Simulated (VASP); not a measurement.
# B (P1) in VASP: relaxation of cell and atoms with PBE

Aim: the relaxation of cell and atoms of B with PBE.

Everything below comes from runs of VASP 6.6.1. Logs are shortened: lines on timing, memory, paths and dates and some standing lists are left out, and cuts for length are marked.

**1. The cell of the first run**

The typed cell holds 4 atoms: a = 3.135 Å, b = 2.670 Å, c = 4.828 Å, α = 113.62°, β = 118.56°, γ = 64.13°.

The cell was generated, and may not be a known phase.

**2. Relaxation of cell and atoms, PBE**

Input file INCAR:

```
PREC     = Accurate       # precision mode
ENCUT    = 1230           # plane-wave cutoff, eV
EDIFF    = 1E-7           # SCF threshold, eV
ISMEAR   = 0              # smearing method
SIGMA    = 0.1            # smearing width, eV
LREAL    = False          # projectors in reciprocal space
LASPH    = True           # aspherical terms in the spheres
NELM     = 120            # most SCF steps
ALGO     = Normal         # electronic algorithm
ISIF     = 3              # what is computed and relaxed
LWAVE    = False          # write WAVECAR
LCHARG   = False          # write CHGCAR
GGA      = PE             # functional
IBRION   = 2              # ionic algorithm
NSW      = 90             # ionic steps
EDIFFG   = -0.04          # ionic threshold
GGA_COMPAT= False        
NELMIN   = 4
```

Input file KPOINTS:

```
regular mesh
0
Gamma
  6 8 4
```

Input file POSCAR:

```
B
1.0
    3.1350812686      0.0000000000      0.0000000000
    1.1649106404      2.4027531107      0.0000000000
   -2.3083163764     -1.0309341201      4.1134314815
B
4
Direct
    0.1402995724      0.1554001772      0.3200809411
    0.3325684067      0.2856118600      0.6144642765
    0.5294672505      0.4080512196      0.5200157788
    0.7625197120      0.2019096078      0.3091112900
```

Potentials or basis: VASP PAW PBE potentials, release 64 (B_h).

Started as:

```
cat potpaw_PBE.64/B_h/POTCAR > POTCAR
mpirun -np 1 vasp_std > vasp.out
```

OUTCAR:

```text
PREC = Accurate
   ENCUT = 1230
   EDIFF = 1E-7
   ISMEAR = 0
   LREAL = False
   LASPH = True
   NELM = 120
   ISIF = 3
   GGA = PE
   IBRION = 2
   NSW = 90
   EDIFFG = -0.04
   NELMIN = 4

 ion  position               nearest neighbor table
   1  0.140  0.155  0.320-   4 1.11   2 1.21   3 1.39
   2  0.333  0.286  0.614-   3 1.12   1 1.21
   3  0.529  0.408  0.520-   2 1.12   4 1.34   1 1.39
   4  0.763  0.202  0.309-   1 1.11   3 1.34

  LATTYP: Found a triclinic cell.
 ALAT       =     4.9257641974
 B/A-ratio  =     0.6364659661
 C/A-ratio  =     1.1333970370
 COS(alpha) =     0.0038519605
 COS(beta)  =     0.3331602614
 COS(gamma) =     0.8729593494

  Lattice vectors:

 A1 = (  -4.2999919090,  -2.4027531107,   0.0000000000)
 A2 = (  -3.1350812686,   0.0000000000,   0.0000000000)
 A3 = (  -0.0215049044,  -3.7745721013,  -4.1134314815)

Analysis of symmetry for initial positions (statically):
=====================================================================
 Subroutine PRICEL returns:
 Original cell was already a primitive cell.

 Routine SETGRP: Setting up the symmetry group for a
 triclinic supercell.

 Subroutine GETGRP returns: Found  1 space group operations
 (whereof  1 operations were pure point group operations)
 out of a pool of  2 trial point group operations.

The static configuration has the point symmetry C_1 .

Analysis of symmetry for dynamics (positions and initial velocities):
=====================================================================
 Subroutine PRICEL returns:
 Original cell was already a primitive cell.

 Routine SETGRP: Setting up the symmetry group for a
 triclinic supercell.

 Subroutine GETGRP returns: Found  1 space group operations
 (whereof  1 operations were pure point group operations)
 out of a pool of  2 trial point group operations.

The dynamic configuration has the point symmetry C_1 .

 Subroutine INISYM returns: Found  1 space group operations
 (whereof  1 operations are pure point group operations),
 and found     1 'primitive' translations

----------------------------------------------------------------------------------------

                                     Primitive cell

  volume of cell :      30.9858

  direct lattice vectors                    reciprocal lattice vectors
     3.135081269  0.000000000  0.000000000     0.318970998 -0.154644565  0.140237566
     1.164910640  2.402753111  0.000000000     0.000000000  0.416189244  0.104307971
    -2.308316376 -1.030934120  4.113431482     0.000000000  0.000000000  0.243106031

  length of vectors
[... 89 lines left out ...]
   NSW    =     90    number of steps for IOM
   IBRION =      2    ionic relax: 0-MD 1-quasi-New 2-CG
   NFREE  =      1    steps in history (QN), initial steepest desc. (CG)
   ISIF   =      3    stress and relaxation
   ISYM   =      2    0-nonsym 1-usesym 2-fastsym
   POTIM  = 0.5000    time-step for ionic-motion
   TEBEG  =    0.0;   TEEND  =   0.0 temperature during run
   PSTRESS=    0.0 pullay stress
   NELECT =      12.0000    total number of electrons
   NUPDOWN=      -1.0000    fix difference up-down
   EMIN   =  10.00;   EMAX   =-10.00  energy-range for DOS
   EFERMI =   0.00;   METHOD = LEGACY
   ISMEAR =     0;   SIGMA  =   0.10  broadening in eV -4-tet -1-fermi 0-gaus
   EFERMI_NEDOS =   21; number of points for ismear=-14 and -15
   IALGO  =     38    algorithm
   IMIX   =      4    mixing-type and parameters
     AMIX     =   0.40;   BMIX     =  1.00
     AMIX_MAG =   1.60;   BMIX_MAG =  1.00
  volume/ion in A,a.u.               =       7.75        52.28
  Fermi-wavevector in a.u.,A,eV,Ry     =   1.193295  2.255001 19.374058  1.423953
  Thomas-Fermi vector in A             =   2.329313
   LORBIT       =      0    0 simple, 1 ext, 2 COOP (PROOUT), +10 PAW based schemes
   GGA     = PE    functional components
   LHFCALC =     F    Hartree Fock is set to
   AEXX    =    0.0000 exact exchange contribution
   IVDW    =     0    specifies the selected vdW correction
   LEPSILON=     F    determine dielectric tensor
   LRPA    =     F    only Hartree local field effects (RPA)
 conjugate gradient relaxation of ions
 non-spin polarized calculation
 Gauss-broadening in eV      SIGMA  =   0.10
  energy-cutoff  :     1230.00
  volume of cell :       30.99
 maximum number of plane-waves:      3059
   NGX = 17   NGY = 15   NGZ = 27

--------------------------------------- Ionic step        1  -------------------------------------------

 number of electron      12.0000000 magnetization

 Free energy of the ion-electron system (eV)
  ---------------------------------------------------
  ext. energy  EPLUGINS =         0.00000000
  ---------------------------------------------------
  free energy    TOTEN  =        -5.30574008 eV

  energy without entropy =       -5.30415656  energy(sigma->0) =       -5.30494832

------------------------ aborting loop because EDIFF is reached ----------------------------------------

  FORCE on cell =-STRESS in cart. coord.  units (eV):
  Direction    XX          YY          ZZ          XY          YZ          ZX
  --------------------------------------------------------------------------------------
  -------------------------------------------------------------------------------------
  Total       75.0210816     10.5178785     34.7466459      5.4167821     -0.7845065    -15.6895859
  in kB     3879.1063364    543.8467204   1796.6407744    280.0849201    -40.5643851   -811.2595910
  external PRESSURE =    2073.1979437 kB  Pullay stress =       0.0000000 kB
[... 1049 lines left out ...]
 k-point    24 :       0.1667    0.5000    0.0000
  band No.  band energies     occupation
      1      -6.9623      2.00000
      2      -3.6975      2.00000
      3      -2.1477      2.00000
      4      -1.6439      2.00000
      5       0.4512      2.00000
      6       1.2571      2.00000
      7       1.9638      2.00000
      8       4.2407      0.00000
      9       4.7336      0.00000
     10       5.7163      0.00000

 [... further k-points ...]

[... ionic steps 4 to 38 ...]

--------------------------------------- Ionic step       39  -------------------------------------------

 number of electron      12.0000000 magnetization

------------------------ aborting loop because EDIFF is reached ----------------------------------------
[... 71 lines left out ...]
--------------------------------------- Ionic step       41  -------------------------------------------

 number of electron      12.0000000 magnetization

 Free energy of the ion-electron system (eV)
  ---------------------------------------------------
  ext. energy  EPLUGINS =         0.00000000
  ---------------------------------------------------
  free energy    TOTEN  =       -25.10878247 eV

  energy without entropy =      -25.10480619  energy(sigma->0) =      -25.10679433

 E-fermi :   7.4386     XC(G=0): -11.4764

 val. band max:        7.3831593554   @ k =   0.1667   0.1250   0.5000
 cond. band min:       7.4479399271   @ k =   0.0000   0.2500   0.0000
 fundamental gap:      0.0647805717
 Fermi energy:         7.4386171145
[... 343 lines left out ...]
  FREE ENERGIE OF THE ION-ELECTRON SYSTEM (eV)
  ---------------------------------------------------
  free  energy   TOTEN  =       -25.1087824739 eV

  energy  without entropy=      -25.1048061851  energy(sigma->0) =      -25.10679433

 reached required accuracy - stopping structural energy minimisation
```

CONTCAR:

```text
B
   1.00000000000000
     4.0803741908465705    0.5028180090056255   -0.4034610443973490
     1.8154722772827623    2.2868738320249626    0.0571335916329393
    -3.6860910317234401   -0.9183366162119673    3.9989789823220470
  B
     4
Direct
     0.6901077133453721    0.7648195353246185    0.0661805727411349
     0.9387359057872975    0.2649733220936442    0.8154548113370300
     0.6938810014637050    0.7595894664120689    0.5656704686301357
     0.4421303210036177    0.2615905407696672    0.3163664336917009

  0.00000000E+00  0.00000000E+00  0.00000000E+00
  0.00000000E+00  0.00000000E+00  0.00000000E+00
  0.00000000E+00  0.00000000E+00  0.00000000E+00
  0.00000000E+00  0.00000000E+00  0.00000000E+00
```

It took 21 min on 1 thread of Intel Xeon 6975P-C (Granite Rapids), shared host; peak memory 0.3 GiB.

What came out:

```yaml
Free_energy: -25.1088 eV
Relaxed_volume: 7.76 Å³/atom
Relaxed_cell: a = 4.131 Å, b = 2.920 Å, c = 5.516 Å, α = 122.12°, β = 138.69°, γ = 44.97°
Space_group_after_relaxing_to_0.1_Å: P4_2/mmc (No. 131)
Pressure_after_relaxing: 0.1 GPa
Largest_force_after_relaxing: 0.039 eV/Å
Band_gap_on_the_k_mesh: zero (bands 6 and 7 overlap by 6.83 eV)
```

Forces in eV/Å, atoms in the order of the input:
```
B    0.020 -0.027 -0.019
B    0.013 -0.001  0.016
B   -0.025  0.017  0.017
B   -0.007  0.011 -0.014
```

Final structure:
```xyz
4
Lattice="4.0804 0.5028 -0.4035 1.8155 2.2869 0.0571 -3.6861 -0.9183 3.9990" Properties=species:S:1:pos:R:3 pbc="T T T"
B     3.9605    2.0353    0.0299
B     1.3056    0.3291    2.8974
B     2.1252    1.5665    2.0255
B     1.1128    0.5300    1.1017
```

Levels at points of the mesh, in eV from the Fermi level:
| k point | band 2 | band 3 | band 4 | band 5 | band 6 | band 7 | band 8 | band 9 | band 10 |
| --- | --- | --- | --- | --- | --- | --- | --- | --- | --- |
| (0.00, 0.00, 0.00) | -7.95 | -5.80 | -4.43 | -4.41 | 3.76 | 4.44 | 4.90 | 4.95 | 4.98 |
| (0.50, 0.00, 0.00) | -11.03 | -8.43 | -7.31 | -2.43 | 1.39 | 2.81 | 4.29 | 4.42 | 6.07 |
| (0.00, 0.50, 0.00) | -8.25 | -8.23 | -6.77 | -3.72 | -1.87 | -1.85 | 2.86 | 3.96 | 6.85 |
| (0.50, 0.50, 0.00) | -11.05 | -8.45 | -7.31 | -2.38 | 1.37 | 2.79 | 4.28 | 4.42 | 6.13 |
| (0.00, 0.00, 0.50) | -13.09 | -3.02 | -2.97 | -0.29 | -0.28 | 1.15 | 1.16 | 4.95 | 4.98 |
| (0.50, 0.00, 0.50) | -10.27 | -7.20 | -3.30 | -2.81 | -2.73 | 0.98 | 3.87 | 6.18 | 6.61 |
| (0.00, 0.50, 0.50) | -9.44 | -6.94 | -6.91 | -4.89 | -4.89 | -1.20 | -1.18 | 9.08 | 9.17 |
| (0.50, 0.50, 0.50) | -10.29 | -7.20 | -3.27 | -2.79 | -2.76 | 0.97 | 3.86 | 6.20 | 6.63 |

Caveat: the k points lie up to 0.40 Å⁻¹ apart in the final cell, too coarse for converged energies and pressures of a metal; a cell axis changed by over 15 % at a fixed basis, so the end point is rough.

The gap in the log of VASP goes by the Fermi energy; the results here count the filled bands.